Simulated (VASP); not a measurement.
# BN in VASP: a series of runs

The runs below take BN through single point, with PBE+D3(BJ).

Program: VASP 6.6.1. These are calculated values, not measurements. Logs are shortened: lines on timing, memory, paths and dates and some standing lists are left out, and cuts for length are marked.

### 1 The cell of the first run

The cell holds a slab with vacuum, 4 atoms: a = 2.508 Å, b = 2.508 Å, c = 17.500 Å, α = 90.00°, β = 90.00°, γ = 120.00°.

### 2 Single point, PBE+D3(BJ) (layers slid over each other)

Contents of INCAR:

```
SYSTEM = BN
ALGO = Normal ; DIPOL = 0.5 0.5 0.377
EDIFF = 1E-6 ; ENCUT = 520
GGA = PE ; GGA_COMPAT = .FALSE.
IDIPOL = 3 ; ISIF = 2
ISMEAR = 0 ; IVDW = 12
LASPH = .TRUE. ; LCHARG = .TRUE.
LDIPOL = .TRUE. ; LELF = .TRUE.
LREAL = .FALSE. ; LVACPOTAV = .TRUE.
LVHAR = .TRUE. ; LWAVE = .FALSE.
NBANDS = 16 ; NELM = 120
NELMDL = -8 ; PREC = Accurate
SIGMA = 0.05
```

Contents of KPOINTS:

```
k-points
0
G
  12 12 1
  0 0 0
```

Contents of POSCAR:

```
BN
1.0
    2.5081782805      0.0000000000      0.0000000000
   -1.2540891402      2.1721461081      0.0000000000
    0.0000000000      0.0000000000     17.5000000000
B N
2 2
Direct
    0.3333333333      0.6666666667      0.2571428571
    0.5000000000      0.5000000000      0.4960000000
    0.6666666667      0.3333333333      0.2571428571
    0.1666666667      0.8333333333      0.4960000000
```

Potentials or basis: VASP PAW PBE potentials, release 64 (B, N).

Launch:

```console
cat potpaw_PBE.64/B/POTCAR potpaw_PBE.64/N/POTCAR > POTCAR
mpirun -np 1 vasp_std > vasp.out
```

OUTCAR:

```text
SYSTEM = BN
   EDIFF = 1E-6
   ENCUT = 520
   GGA = PE
   ISIF = 2
   ISMEAR = 0
   IVDW = 12
   LASPH = .TRUE.
   LREAL = .FALSE.
   NELM = 120
   NELMDL = -8
   PREC = Accurate
 IVDW          = 12

 ion  position               nearest neighbor table
   1  0.333  0.667  0.257-   3 1.45   3 1.45   3 1.45
   2  0.500  0.500  0.496-   4 1.45   4 1.45   4 1.45
   3  0.667  0.333  0.257-   1 1.45   1 1.45   1 1.45
   4  0.167  0.833  0.496-   2 1.45   2 1.45   2 1.45

  LATTYP: Found a hexagonal cell.
 ALAT       =     2.5081782805
 C/A-ratio  =     6.9771754807

  Lattice vectors:

 A1 = (   2.5081782805,   0.0000000000,   0.0000000000)
 A2 = (  -1.2540891402,   2.1721461081,   0.0000000000)
 A3 = (   0.0000000000,   0.0000000000,  17.5000000000)

Analysis of symmetry for initial positions (statically):
=====================================================================
 Subroutine PRICEL returns:
 Original cell was already a primitive cell.

 Routine SETGRP: Setting up the symmetry group for a
 hexagonal supercell.

 Subroutine GETGRP returns: Found  4 space group operations
 (whereof  2 operations were pure point group operations)
 out of a pool of 24 trial point group operations.

The static configuration has the point symmetry C_1h.
 The point group associated with its full space group is C_2h.

Analysis of symmetry for dynamics (positions and initial velocities):
=====================================================================
 Subroutine PRICEL returns:
 Original cell was already a primitive cell.

 Routine SETGRP: Setting up the symmetry group for a
 hexagonal supercell.

 Subroutine GETGRP returns: Found  4 space group operations
 (whereof  2 operations were pure point group operations)
 out of a pool of 24 trial point group operations.

The dynamic configuration has the point symmetry C_1h.
 The point group associated with its full space group is C_2h.

 Subroutine INISYM returns: Found  4 space group operations
 (whereof  2 operations are pure point group operations),
 and found     1 'primitive' translations

----------------------------------------------------------------------------------------

                                     Primitive cell

  volume of cell :      95.3423

  direct lattice vectors                    reciprocal lattice vectors
     2.508178281  0.000000000  0.000000000     0.398695742  0.230187094  0.000000000
    -1.254089140  2.172146108  0.000000000     0.000000000  0.460374188  0.000000000
     0.000000000  0.000000000 17.500000000     0.000000000  0.000000000  0.057142857

  length of vectors
     2.508178281  2.508178280 17.500000000     0.460374188  0.460374188  0.057142857

  position of ions in fractional coordinates (direct lattice)
     0.333333333  0.666666667  0.257142857
     0.500000000  0.500000000  0.496000000
     0.666666667  0.333333333  0.257142857
     0.166666667  0.833333333  0.496000000

  ion indices of the primitive-cell ions
   primitive index   ion index
                 1           1
                 2           2
                 3           3
                 4           4

----------------------------------------------------------------------------------------

 KPOINTS: k-points

Automatic generation of k-mesh.
 Grid dimensions read from file:
 generate k-points for:   12   12    1

 Generating k-lattice:

  Cartesian coordinates                     Fractional coordinates (reciprocal lattice)
     0.033224645  0.019182258  0.000000000     0.083333333 -0.000000000  0.000000000
     0.000000000  0.038364516  0.000000000     0.000000000  0.083333333  0.000000000
     0.000000000  0.000000000  0.057142857     0.000000000  0.000000000  1.000000000

  Length of vectors
     0.038364516  0.038364516  0.057142857

  Shift w.r.t. Gamma in fractional coordinates (k-lattice)
     0.000000000  0.000000000  0.000000000

 Subroutine IBZKPT returns following result:
 ===========================================

 Found     43 irreducible k-points:

 Following reciprocal coordinates:
            Coordinates               Weight
  0.000000  0.000000  0.000000      1.000000
  0.083333  0.000000  0.000000      4.000000
 -0.083333  0.083333  0.000000      2.000000
  0.166667  0.000000  0.000000      4.000000
 -0.166667  0.166667  0.000000      2.000000
  0.250000  0.000000  0.000000      4.000000
[... 16 lines left out ...]
 -0.083333  0.416667  0.000000      4.000000
 -0.416667  0.333333  0.000000      4.000000
 [... further k-points ...]
   k-points           NKPTS =     43   k-points in BZ     NKDIM =     43   number of bands    NBANDS=     16
   number of dos      NEDOS =    301   number of ions     NIONS =      4
   total plane-waves  NPLWV =  56000
   dimension x,y,z NGX =    20 NGY =   20 NGZ =  140
   dimension x,y,z NGXF=    40 NGYF=   40 NGZF=  280
   ions per type =               2   2
   NGX,Y,Z   is equivalent  to a cutoff of  13.26, 13.26, 13.30 a.u.
   NGXF,Y,Z  is equivalent  to a cutoff of  26.51, 26.51, 26.60 a.u.
 SYSTEM =  BN
   PREC   = accura    normal or accurate (medium, high low for compatibility)
   ISTART =      0    job   : 0-new  1-cont  2-samecut
   ICHARG =      2    charge: 1-file 2-atom 10-const
   ISPIN  =      1    spin polarized calculation?
   LNONCOLLINEAR =      F non collinear calculations
   LSORBIT =      F    spin-orbit coupling
   LASPH  =      T    aspherical Exc in radial PAW
   ENCUT  =  520.0 eV  38.22 Ry    6.18 a.u.   4.66  4.66 32.54*2*pi/ulx,y,z
   NELM   =    120;   NELMIN=  2; NELMDL= -8     # of ELM steps
   EDIFF  = 0.1E-05   stopping-criterion for ELM
   LREAL  =      F    real-space projection
   EDIFFG = 0.1E-04   stopping-criterion for IOM
   NSW    =      0    number of steps for IOM
   IBRION =     -1    ionic relax: 0-MD 1-quasi-New 2-CG
   NFREE  =      0    steps in history (QN), initial steepest desc. (CG)
   ISIF   =      2    stress and relaxation
   ISYM   =      2    0-nonsym 1-usesym 2-fastsym
   POTIM  = 0.5000    time-step for ionic-motion
   TEBEG  =    0.0;   TEEND  =   0.0 temperature during run
   PSTRESS=    0.0 pullay stress
   NELECT =      16.0000    total number of electrons
   NUPDOWN=      -1.0000    fix difference up-down
   EMIN   =  10.00;   EMAX   =-10.00  energy-range for DOS
   EFERMI =   0.00;   METHOD = LEGACY
   ISMEAR =     0;   SIGMA  =   0.05  broadening in eV -4-tet -1-fermi 0-gaus
   EFERMI_NEDOS =   21; number of points for ismear=-14 and -15
   IALGO  =     38    algorithm
   IMIX   =      4    mixing-type and parameters
     AMIX     =   0.40;   BMIX     =  1.00
     AMIX_MAG =   1.60;   BMIX_MAG =  1.00
  volume/ion in A,a.u.               =      23.84       160.85
  Fermi-wavevector in a.u.,A,eV,Ry     =   0.902997  1.706417 11.094240  0.815404
  Thomas-Fermi vector in A             =   2.026269
   LORBIT       =      0    0 simple, 1 ext, 2 COOP (PROOUT), +10 PAW based schemes
   GGA     = PE    functional components
   LHFCALC =     F    Hartree Fock is set to
   AEXX    =    0.0000 exact exchange contribution
   IVDW    =    12    specifies the selected vdW correction
   LEPSILON=     F    determine dielectric tensor
   LRPA    =     F    only Hartree local field effects (RPA)
 non-spin polarized calculation
 Gauss-broadening in eV      SIGMA  =   0.05
  energy-cutoff  :      520.00
  volume of cell :       95.34
 maximum number of plane-waves:      2588
   NGX =  9   NGY =  9   NGZ = 65

 dipolmoment           0.000000      0.000000      0.000007 electrons x Angstroem

 number of electron      16.0000000 magnetization

 dipolmoment           0.000000      0.000000     -0.000001 electrons x Angstroem

 Free energy of the ion-electron system (eV)
  ---------------------------------------------------
  ext. energy  EPLUGINS =         0.00000000
  ---------------------------------------------------
  free energy    TOTEN  =       -35.20294739 eV

  energy without entropy =      -35.20294739  energy(sigma->0) =      -35.20294739

 E-fermi :  -2.4790     XC(G=0):  -4.4383

 val. band max:       -2.7277878915   @ k =   0.3333   0.3333   0.0000
 cond. band min:       1.8273079816   @ k =   0.3333   0.3333   0.0000
 fundamental gap:      4.5550958731
 Fermi energy:        -2.4790274102

 k-point     1 :       0.0000    0.0000    0.0000
  band No.  band energies     occupation
      1     -20.3953      2.00000
      2     -20.3754      2.00000
      3      -8.1157      2.00000
      4      -7.8197      2.00000
      5      -4.0907      2.00000
      6      -4.0905      2.00000
[... 8 lines left out ...]
     15       8.3068      0.00000
     16       8.8017      0.00000

 k-point     2 :       0.0833    0.0000    0.0000
  band No.  band energies     occupation
      1     -20.2620      2.00000
      2     -20.2425      2.00000
      3      -7.9352      2.00000
      4      -7.6428      2.00000
      5      -4.6494      2.00000
      6      -4.6473      2.00000
[... 8 lines left out ...]
     15       8.3662      0.00000
     16       8.7219      0.00000

 k-point     3 :      -0.0833    0.0833    0.0000
  band No.  band energies     occupation
      1     -20.2620      2.00000
      2     -20.2425      2.00000
      3      -7.9352      2.00000
      4      -7.6428      2.00000
      5      -4.6506      2.00000
      6      -4.6464      2.00000
[... 8 lines left out ...]
     15       8.3618      0.00000
     16       8.7274      0.00000
[... 362 lines left out ...]
 k-point    23 :      -0.0833    0.4167    0.0000
  band No.  band energies     occupation
      1     -17.9710      2.00000
      2     -17.9603      2.00000
      3     -10.3463      2.00000
      4     -10.3414      2.00000
      5      -6.9401      2.00000
      6      -6.9376      2.00000
[... 8 lines left out ...]
     15       8.6687      0.00000
     16       9.2086      0.00000

 k-point    24 :      -0.4167    0.3333    0.0000
  band No.  band energies     occupation
      1     -17.9715      2.00000
      2     -17.9596      2.00000
      3     -10.3515      2.00000
      4     -10.3364      2.00000
      5      -6.9404      2.00000
      6      -6.9372      2.00000
[... 8 lines left out ...]
     15       8.6759      0.00000
     16       9.2130      0.00000

 [... further k-points ...]

------------------------ aborting loop because EDIFF is reached ----------------------------------------

 Edisp (eV)   -0.36546

 E8    (eV) :    -0.1110

  FORCE on cell =-STRESS in cart. coord.  units (eV):
  Direction    XX          YY          ZZ          XY          YZ          ZX
  --------------------------------------------------------------------------------------
  -------------------------------------------------------------------------------------
  Total       0.04227     0.04542    -0.23304     0.00272    -0.00148     0.00256
  in kB       0.71037     0.76318    -3.91606     0.04574    -0.02482     0.04299
  external pressure =       -0.81 kB  Pullay stress =        0.00 kB

 VOLUME and BASIS-vectors are now :
 -----------------------------------------------------------------------------
  energy-cutoff  :      520.00
  volume of cell :       95.34
      direct lattice vectors                 reciprocal lattice vectors
     2.508178281  0.000000000  0.000000000     0.398695742  0.230187094  0.000000000
    -1.254089140  2.172146108  0.000000000     0.000000000  0.460374188  0.000000000
     0.000000000  0.000000000 17.500000000     0.000000000  0.000000000  0.057142857

 POSITION                                       TOTAL-FORCE (eV/Angst)
 -----------------------------------------------------------------------------------
     -0.00000      1.44810      4.50000        -0.000857      0.000495      0.028206
      0.62704      1.08607      8.68000         0.000857     -0.000495     -0.028206
      1.25409      0.72405      4.50000         0.000247     -0.000142      0.017617
     -0.62704      1.81012      8.68000        -0.000247      0.000142     -0.017617
 -----------------------------------------------------------------------------------
    total drift:                               -0.000002      0.000001     -0.000016

  FREE ENERGIE OF THE ION-ELECTRON SYSTEM (eV)
  ---------------------------------------------------
  free  energy   TOTEN  =       -35.5684082693 eV

  energy  without entropy=      -35.5684082693  energy(sigma->0) =      -35.56840827

 vacuum level on the upper side and lower side of the slab         3.069         3.069
```

Run time: 4.4 min. Hardware: 1 thread of Intel Xeon 8481C, shared host; peak memory 0.25 GiB.

Results:

```yaml
Free_energy: -35.5684 eV
Largest_force: 0.028 eV/Å
Band_gap_on_the_k_mesh: 4.56 eV
Dispersion_energy_per_atom: -0.091 eV
```

Forces on the atoms (eV/Å):
```
B   -0.001  0.000  0.028
B    0.001  0.000 -0.028
N    0.000  0.000  0.018
N    0.000  0.000 -0.018
```

Levels at points of the mesh, in eV from the valence-band top:
| k point | band 4 | band 5 | band 6 | band 7 | band 8 | band 9 | band 10 | band 11 | band 12 | band 13 |
| --- | --- | --- | --- | --- | --- | --- | --- | --- | --- | --- |
| (0.00, 0.00, 0.00) | -5.09 | -1.36 | -1.36 | -1.36 | -1.36 | 4.56 | 5.24 | 5.92 | 7.18 | 8.04 |
| (0.50, 0.00, 0.00) | -8.88 | -4.14 | -4.14 | -0.95 | -0.89 | 4.77 | 4.77 | 9.59 | 9.80 | 12.41 |
| (0.50, 0.50, 0.00) | -8.88 | -4.15 | -4.14 | -0.98 | -0.86 | 4.57 | 4.98 | 9.63 | 9.75 | 12.27 |

Caveat: the cell differs from its parent crystal (layers slid over each other).

### 3 Single point, PBE+D3(BJ) (layers slid over each other)

Contents of INCAR:

```
SYSTEM = BN
PREC = Accurate
ENCUT = 520
EDIFF = 1E-6
ISMEAR = 0
SIGMA = 0.05
LREAL = .False.
LASPH = .True.
NELM = 120
ALGO = Normal
ISIF = 2
LWAVE = .False.
LCHARG = .False.
LDIPOL = .True.
IDIPOL = 3
DIPOL = 0.5 0.5 0.350
GGA = PE
IVDW = 12
NBANDS = 16
GGA_COMPAT = .False.
NELMDL = -8
```

Contents of KPOINTS:

```
regular mesh
0
Gamma
  12 12 1
  0 0 0
```

Contents of POSCAR:

```
BN
1.0
    2.5081782805      0.0000000000      0.0000000000
   -1.2540891402      2.1721461081      0.0000000000
    0.0000000000      0.0000000000     17.5000000000
B N
2 2
Direct
    0.3333333333      0.6666666667      0.2571428571
    0.8333333333      0.1666666667      0.4428571429
    0.6666666667      0.3333333333      0.2571428571
    0.5000000000      0.5000000000      0.4428571429
```

Potentials or basis: VASP PAW PBE potentials, release 64 (B, N).

Launch:

```console
cat potpaw_PBE.64/B/POTCAR potpaw_PBE.64/N/POTCAR > POTCAR
mpirun -np 1 vasp_std > vasp.out
```

Run time: 2.1 min. Hardware: 1 thread of Intel Xeon 8481C, shared host; peak memory 0.25 GiB.

The run converged. Its results:

* Free energy: -35.5846 eV
* Largest force: 0.079 eV/Å
* Band gap on the k mesh: 4.03 eV (least direct gap 4.27 eV)
* Dispersion energy per atom: -0.108 eV

Forces in eV/Å, atoms in the order of the input:
```
B   -0.004  0.003 -0.022
B    0.004 -0.003  0.022
N    0.040 -0.023 -0.064
N   -0.040  0.023  0.064
```

Levels at points of the mesh, in eV from the valence-band top:
```
           k point  band 5  band 6  band 7  band 8  band 9  band 10  band 11  band 12
(0.00, 0.00, 0.00)   -1.52   -1.52   -1.52   -1.52    4.64     5.18     6.05     7.69
(0.50, 0.00, 0.00)   -4.30   -4.30   -1.44   -0.72    4.03     5.20     9.35     9.75
(0.50, 0.50, 0.00)   -4.32   -4.28   -1.15   -1.08    4.36     4.93     9.52     9.58
```

Caveat: the cell differs from its parent crystal (layers slid over each other).

### 4 Single point, PBE+D3(BJ) (layers slid over each other)

Contents of INCAR:

```
ALGO     = Normal         # electronic algorithm
DIPOL    = 0.5 0.5 0.365
EDIFF    = 1E-6           # SCF threshold, eV
ENCUT    = 520            # plane-wave cutoff, eV
GGA      = PE             # functional
GGA_COMPAT= False        
IDIPOL   = 3            
ISIF     = 2              # what is computed and relaxed
ISMEAR   = 0              # smearing method
IVDW     = 12             # dispersion correction
LASPH    = True           # aspherical terms in the spheres
LCHARG   = False          # write CHGCAR
LDIPOL   = True         
LREAL    = False          # projectors in reciprocal space
LWAVE    = False          # write WAVECAR
NBANDS   = 16             # bands
NELM     = 120            # most SCF steps
NELMDL   = -8           
PREC     = Accurate       # precision mode
SIGMA    = 0.05           # smearing width, eV
```

Contents of KPOINTS:

```
k-points
0
Gamma
  12 12 1
```

Contents of POSCAR:

```
BN
1.0
    2.5081782805      0.0000000000      0.0000000000
   -1.2540891402      2.1721461081      0.0000000000
    0.0000000000      0.0000000000     17.5000000000
B N
2 2
Direct
    0.3333333333      0.6666666667      0.2571428571
    1.1666666667     -0.1666666667      0.4731428571
    0.6666666667      0.3333333333      0.2571428571
    0.8333333333      0.1666666667      0.4731428571
```

Launch:

```console
cat potpaw_PBE.64/B/POTCAR potpaw_PBE.64/N/POTCAR > POTCAR
mpirun -np 1 vasp_std > vasp.out
```

It took 2.2 min on 1 thread of Intel Xeon 8481C, shared host; peak memory 0.26 GiB.

Results (log left out):

```yaml
Free_energy: -35.5853 eV
Largest_force: 0.027 eV/Å
Band_gap_on_the_k_mesh: 4.40 eV
Dispersion_energy_per_atom: -0.097 eV
```

Forces on the atoms (eV/Å):
```
B    0.003 -0.002  0.027
B   -0.003  0.002 -0.027
N   -0.009  0.005  0.013
N    0.009 -0.005 -0.013
```

Levels at points of the mesh, in eV from the valence-band top:
```tsv
k point	band 4	band 5	band 6	band 7	band 8	band 9	band 10	band 11	band 12	band 13
(0.00, 0.00, 0.00)	-5.03	-1.42	-1.42	-1.42	-1.42	4.59	5.22	6.00	7.30	7.93
(0.50, 0.00, 0.00)	-8.92	-4.20	-4.20	-1.06	-0.90	4.43	5.01	9.62	9.66	12.35
(0.50, 0.50, 0.00)	-8.94	-4.20	-4.20	-1.10	-0.86	4.55	4.88	9.45	9.85	12.33
```

Caveat: the cell differs from its parent crystal (layers slid over each other).

### 5 The runs side by side

```csv
cell,gap on the mesh (eV),largest force (eV/Å)
"as given, atomic positions A",4.56,0.03
"as given, atomic positions B",4.03,0.08
"as given, atomic positions C",4.40,0.03
```

Alike in all rows: task single point; level PBE+D3(BJ); potentials or basis VASP PAW PBE potentials, release 64 (B, N); no spin polarisation; k mesh 12 × 12 × 1; cutoff (eV) 520; smearing gaussian 0.05 eV.

Absolute energies hang on the potentials; compare differences alone.
